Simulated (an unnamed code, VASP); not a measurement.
## One calculation of Sn, two programs

Contents of INCAR:

```
  PREC = Accurate
  ENCUT = 520
  EDIFF = 1E-6
  ISMEAR = 0
  SIGMA = 0.15
  LREAL = F
  LASPH = T
  NELM = 100
  ALGO = Fast
  ISIF = 2
  LWAVE = F
  LCHARG = F
  GGA = PS
  NBANDS = 13
```

The input KPOINTS:

```
regular mesh
0
Gamma
  20 20 20
```

Contents of POSCAR:

```
Sn
1.0
   -1.6608315898      1.7755470000      2.2898262541
    1.7922464102     -1.7755470000      2.3868577459
    1.6608315898      1.7755470000     -2.2898262541
Sn
1
Direct
    0.0000000000      0.0000000000      0.0000000000
```

Input for the unnamed code:

```yaml
crystal:
  lattice:
    - [-1.6608315898, 1.775547, 2.2898262541]
    - [1.7922464102, -1.775547, 2.3868577459]
    - [1.6608315898, 1.775547, -2.2898262541]
  atoms:
    - { symbol: Sn, position: [0.0, 0.0, 0.0] }
basis:
  ecutwfc: 420
kpoints:
  mp_grid: { grid: [20, 20, 20] }
hamiltonian:
  xc: pbesol
scf:
  occupations: { method: gaussian, width: 0.15 }
output:
  forces: true
  stress: true
  eigenvalues: true
```

Change from the starting cell: strain +0.0562 x Voigt [0, 0, 0, 0, 1, 0], atoms carried along.

Alike in both runs: task single point; functional PBEsol; k mesh 20 × 20 × 20; occupations gaussian, width 0.15 eV; no spin polarisation.

|  | VASP | unnamed code |
| --- | --- | --- |
| version | VASP 6.6.1 | unnamed code |
| potentials or method | VASP PAW PBE potentials, release 64 (Sn_d) | scalar-relativistic, plane waves, PAW |
| plane-wave cutoff (eV) | 520 | 420 |
| valence electrons in the cell | 14 | 14 |

```csv
,VASP,unnamed code,unnamed code less VASP
gap on the k mesh at the Fermi level (eV),none,none,-
pressure (GPa),-3.5,-3.5,-0.02
"traceless stress, the component that is largest in VASP (GPa)",-0.69,-0.69,+0.005
```

VASP's potentials were made for PBE, not for PBEsol. A gap of «none» marks a metal or a gap that the smearing closes. With one functional, cell and mesh, what is left measures potentials, basis and numerics.

How long it took:

|  | unnamed code | VASP |
| --- | --- | --- |
| wall time | 38 s | not given |
| run on | 1 thread | 1 core |
| processor | Arm Neoverse V1 | virtual AMD Turin |
| launch command | `dft run input.yaml --threads 1 --pin off --max-ram 2560MiB --backend cpu --events-out ev --progress --plain --runs-dir out` | `mpirun -np 1 vasp_std > vasp.out` |

Each run was timed once on a shared host, so it is rough. A time includes anything else that the run computed. The unnamed code was a development build. These times show the scale of the cost.
